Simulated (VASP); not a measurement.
# Ba: electric field gradients with PBEsol

Crystal: Ba.

```
CELL_PARAMETERS angstrom
-2.55000 2.55000 2.50000
2.55000 -2.55000 2.50000
2.55000 2.55000 -2.50000
ATOMIC_POSITIONS crystal
Ba 0.00000 0.00000 0.00000
```

This cell differs from its parent crystal: equal xx and yy strain of +2 %.

| Quantity | Value |
| --- | --- |
| Program | VASP 6.6.1 |
| Task | electric field gradients |
| Functional | PBEsol |
| Potentials or basis | VASP PAW PBE potentials, release 64 (Ba_sv) |
| Cutoff | 400 eV |
| k mesh | 10 × 10 × 10 |
| Occupations | fermi-dirac, width 0.05 eV |
| Spin | no spin polarisation |
| Dipole correction | no |
| Further INCAR settings | ALGO = Normal; EDIFF = 1e-08; NBANDS = 11 |

```json
{
 "Pressure": "-0.8 GPa",
 "Band gap on the k mesh": "zero (bands 5 and 6 overlap by 0.81 eV)",
 "Largest electric field gradient by atom": "Ba -0.07 V/Å²"
}
```

Stress tensor (GPa, compression positive):
```
-0.87  0.00  0.00
 0.00 -0.87  0.00
 0.00  0.00 -0.78
```

Levels at points of the mesh, in eV from the Fermi level:
| k point | band 2 | band 3 | band 4 | band 5 | band 6 | band 7 | band 8 | band 9 |
| --- | --- | --- | --- | --- | --- | --- | --- | --- |
| (0.00, 0.00, 0.00) | -13.85 | -13.85 | -13.85 | -2.74 | 1.71 | 1.83 | 1.83 | 3.09 |
| (0.50, 0.00, 0.00) | -14.27 | -13.99 | -13.86 | -0.87 | 0.65 | 1.20 | 3.16 | 3.74 |
| (0.50, 0.50, 0.00) | -14.27 | -13.98 | -13.85 | -0.89 | 0.77 | 1.13 | 3.01 | 3.64 |
| (0.50, 0.50, 0.50) | -14.15 | -14.15 | -14.13 | -0.50 | -0.47 | 4.12 | 4.12 | 4.34 |

Run time: 44 s on 1 thread of Intel Xeon 8481C, with other jobs on the host, peak memory 0.2 GiB.

Caveat: the cell differs from its parent crystal (equal xx and yy strain of +2 %); without QUAD_EFG the Cq values of the log hold for a quadrupole moment of 1 mb, not for the nuclei; the PAW data sets were made with another functional, which shifts forces and pressure a little; spin-orbit coupling is left out, which moves the levels of the heavy elements.
